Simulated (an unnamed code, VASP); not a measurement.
# One calculation of SBr3, two programs

Contents of INCAR:

```
  PREC = Accurate
  ENCUT = 520
  EDIFF = 1E-6
  ISMEAR = -1
  SIGMA = 0.05
  LREAL = False
  LASPH = True
  NELM = 80
  ALGO = Normal
  ISIF = 2
  LWAVE = False
  LCHARG = False
  GGA = PE
  NBANDS = 22
```

Contents of KPOINTS:

```
regular mesh
0
Gamma
  10 10 10
```

The input POSCAR:

```
SBr3
1.0
   -1.9543771164      1.9543771164      8.1744206402
    1.9543771164     -1.9543771164      8.1744206402
    1.9543771164      1.9543771164     -8.1744206402
Br S
3 1
Direct
    0.5000000000      0.5000000000      0.0000000000
    0.2500000000      0.7500000000      0.5000000000
    0.7500000000      0.2500000000      0.5000000000
    0.0000000000      0.0000000000      0.0000000000
```

input.yaml

```yaml
crystal:
  lattice:
    - [-1.9543771164, 1.9543771164, 8.1744206402]
    - [1.9543771164, -1.9543771164, 8.1744206402]
    - [1.9543771164, 1.9543771164, -8.1744206402]
  atoms:
    - { symbol: Br, position: [0.5, 0.5, 0.0] }
    - { symbol: Br, position: [0.25, 0.75, 0.5] }
    - { symbol: Br, position: [0.75, 0.25, 0.5] }
    - { symbol: S, position: [0.0, 0.0, 0.0] }
hamiltonian:
  xc: pbe
  pseudopotentials: { kind: paw }
kpoints:
  mp_grid: { grid: [10, 10, 10] }
scf:
  occupations: { method: fermi_dirac, width: 0.05 }
output:
  forces: true
  stress: true
  eigenvalues: true
```

Alike in both runs: task single point; functional PBE; k mesh 10 × 10 × 10; occupations fermi-dirac, width 0.05 eV; no spin polarisation.

|  | VASP | unnamed code |
| --- | --- | --- |
| version | VASP 6.6.1 | unnamed code |
| potentials or method | VASP PAW PBE potentials, release 64 (Br, S) | unnamed-code PAW |
| plane-wave cutoff (eV) | 520 | 420 |
| valence electrons in the cell | 27 | 27 |

```csv
,VASP,unnamed code,unnamed code less VASP
gap on the k mesh at the Fermi level (eV),none,none,-
pressure (GPa),-0.4,-0.4,+0.02
"traceless stress, the component that is largest in VASP (GPa)",0.63,0.63,+0.003
```

A gap of «none» marks a metal or a gap that the smearing closes. With one functional, cell and mesh, what is left measures potentials, basis and numerics.

Cost of the runs:

|  | VASP | unnamed code |
| --- | --- | --- |
| wall time | not given | 6.2 s |
| run on | 1 core | 2 threads |
| processor | Intel Xeon Platinum 8259CL (Skylake/Cascade Lake) | Arm Neoverse V2 |
| launch command | `mpirun -np 1 vasp_std > vasp.out` | `dft run input.yaml --threads 2 --pin off --max-ram 5120MiB --backend cpu --events-out ev --progress --plain --runs-dir out` |

Each run was timed once on a host shared with other jobs, which can slow it. A run may also have computed things that aren't shown. The unnamed code was a development build.
